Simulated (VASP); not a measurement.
PbSO, a slab with vacuum:

```
CELL_PARAMETERS angstrom
3.60086 0.00000 0.00000
-1.80043 3.11844 0.00000
0.00000 0.00000 29.36589
ATOMIC_POSITIONS crystal
Pb 0.00000 0.00000 0.31370
O 0.33333 0.66667 0.34595
S 0.66667 0.33333 0.25979
```

Base run:

```yaml
Program: VASP 6.6.1
Functional: r2SCAN
Potentials_or_basis: VASP PAW PBE potentials, release 64 (Pb_d, O, S)
Cutoff: 520 eV
k_mesh: 12 × 12 × 1
Occupations: gaussian, width 0.01 eV
Spin: no spin polarisation
```

Its results: band gap on the k mesh 0.42 eV; largest force 0.065 eV/Å.

Problem. The run is repeated on the same cell with these changes: functional from r2SCAN to PBE; occupations from gaussian, width 0.01 eV to fermi-dirac, width 0.02 eV. What comes out?

Solution. Band gap on the k mesh 0.23 eV; largest force 0.347 eV/Å.

Caveats: spin-orbit coupling is left out, which moves the levels of the heavy elements; the PAW data sets were made with another functional, which shifts forces and pressure a little (at least some runs).

A k mesh can miss the band edges.

Wall time of the runs with 3 atoms in the input: PBE single point, 5 min; r2SCAN single point, 21 min. They ran on one MPI rank of AMD EPYC 7R43 (Zen 3). Launch command: `mpirun -np 1 vasp_std > vasp.out`. This isn't a like-for-like benchmark. The hosts were shared, so the times are rough.
